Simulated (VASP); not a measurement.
Input of a VASP 6.6.1 run:

File INCAR:

```
PREC = Accurate ; ENCUT = 600
EDIFF = 1E-8 ; ISMEAR = -1
SIGMA = 0.15 ; LREAL = False
LASPH = True ; NELM = 60
ALGO = Normal ; ISIF = 3
LWAVE = False ; LCHARG = True
IBRION = 6 ; NFREE = 2
POTIM = 0.015 ; NSW = 1
```

Contents of KPOINTS:

```
regular mesh
0
Gamma
  16 16 16
```

Contents of POSCAR:

```
NbH2
1.0
    0.0000000000      2.2379736276      2.2379736276
    2.2379736276      0.0000000000      2.2379736276
    2.2379736276      2.2379736276      0.0000000000
Nb H
1 2
Direct
    0.0000000000      0.0000000000      0.0000000000
    0.2500000000      0.2500000000      0.2500000000
    0.7500000000      0.7500000000      0.7500000000
```

Potentials or basis: VASP PAW LDA potentials, release 64 (Nb_sv, H).

Launch:

```console
$ cat potpaw_LDA.64/Nb_sv/POTCAR potpaw_LDA.64/H/POTCAR > POTCAR
$ mpirun -np 1 vasp_std > vasp.out
```

Problem. Estimate the elastic constants C11, C12, C44.

Solution. 304, 163, 91 GPa.

Problem. Predict the Voigt bulk modulus.

Solution. 210 GPa.

Problem. What does it give for the highest phonon frequency at Γ?

Solution. 1341 cm⁻¹.

Clamped-ion elastic tensor (GPa):
```
304 163 163   0   0   0
163 304 163   0   0   0
163 163 304   0   0   0
  0   0   0 161   0   0
  0   0   0   0 161   0
  0   0   0   0   0 161
```

Note on the elastic constants: the cell is under a pressure of 2.9 GPa, the mean of the first three numbers on OUTCAR's first "in kB" line. By convention, VASP's IBRION = 6 tables give the curvature of the energy in logarithmic strain, while the moduli and stability follow from the slopes of stress against strain. In a stressed cell the two differ by the pressure in the nine constants of the upper-left block (C11, C12, …, C33). So 2.9 GPa was added to those nine, and the others, such as C44, are unchanged. That makes C11 304 GPa in place of 301, and the Voigt bulk modulus 210 GPa in place of 207.

Caveat: the cell is under stress, which shifts elastic constants.

Cost: the LDA elastic-constant run behind this (3 atoms in its input) needed 74 min of wall time on one MPI rank of Intel Xeon 8259CL. The host was shared with other jobs, which can slow a run.
